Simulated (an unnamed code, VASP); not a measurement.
# WS2 in VASP and in the unnamed code

Contents of INCAR:

```
SYSTEM = WS2
PREC = Accurate
ENCUT = 400
EDIFF = 1E-6
ISMEAR = 0
SIGMA = 0.04
LREAL = .False.
LASPH = .True.
NELM = 120
ALGO = Normal
ISIF = 2
LWAVE = .False.
LCHARG = .False.
LDIPOL = .True.
IDIPOL = 3
DIPOL = 0.5 0.5 0.615
GGA = PS
IVDW = 12
NBANDS = 20
GGA_COMPAT = .False.
NELMDL = -8
```

File KPOINTS:

```
regular mesh
0
Gamma
  12 12 1
  0 0 0
```

POSCAR

```
WS2
1.0
    3.1238467834      0.0000000000      0.0000000000
   -1.5619233917      2.7053306720      0.0000000000
    0.0000000000      0.0000000000     25.0698154913
S W
2 1
Direct
    0.6666666667      0.3333333333      0.5495858678
    0.6666666667      0.3333333333      0.6782877434
    0.3333333333      0.6666666667      0.6162503234
```

Input for the unnamed code:

```yaml
crystal:
  lattice:
    - [3.1238467834, 0.0, 0.0]
    - [-1.5619233917, 2.705330672, 0.0]
    - [0.0, 0.0, 25.0698154913]
  atoms:
    - { symbol: S, position: [0.6666666667, 0.3333333333, 0.5495858678] }
    - { symbol: W, position: [0.3333333333, 0.6666666667, 0.6162503234] }
    - { symbol: S, position: [0.6666666667, 0.3333333333, 0.6782877434] }
basis:
  ecutwfc: 420
kpoints:
  mp_grid: { grid: [12, 12, 1] }
hamiltonian:
  xc: pbesol
  dispersion: d3bj
  pseudopotentials: { kind: paw, paw: { folder: soft_1 } }
scf:
  occupations: { method: gaussian, width: 0.04 }
  n_extra_bands: 7
  max_iter: 160
output:
  forces: true
  eigenvalues: true
  write_density: true
  write_potential: true
  elf: true
  volumetric_format: npy
efield:
  axis: 3
  dipole_correction: true
```

Alike in both runs: task single point; functional PBEsol; dispersion D3(BJ); k mesh 12 × 12 × 1; occupations gaussian, width 0.04 eV; no spin polarisation.

|  | VASP | unnamed code |
| --- | --- | --- |
| version | VASP 6.6.1 | unnamed code |
| potentials or method | VASP PAW PBE potentials, release 64 (S, W_sv), cutoff 400 eV | scalar-relativistic, plane waves, PAW |
| valence electrons in the cell | 26 | 26 |

```tsv
	VASP	unnamed code	unnamed code less VASP
gap on the k mesh at the Fermi level (eV)	1.81	1.81	-0.001
least direct gap on the mesh (eV)	2.14	2.14	-0.003
rms of the force components (eV/Å)	0.811	0.814	+0.0031
```

VASP's potentials were made for PBE, not for PBEsol, and the unnamed code warns of the same on its side. The unnamed code's warnings: xc potential rough in thin density.

Neither program's run includes spin-orbit coupling.

How long it took:

- unnamed code: 3.8 s of wall time on 2 threads of an Intel Xeon 6975P-C (Granite Rapids), started by `dft run input.yaml --threads 2 --pin off --max-ram 5120MiB --backend cpu --events-out ev --progress --plain --runs-dir out`.

Each time is that of a single run on a host shared with other jobs, which can slow it. A time includes anything else that the run computed. The unnamed code was a development build. These times show the scale of the cost.
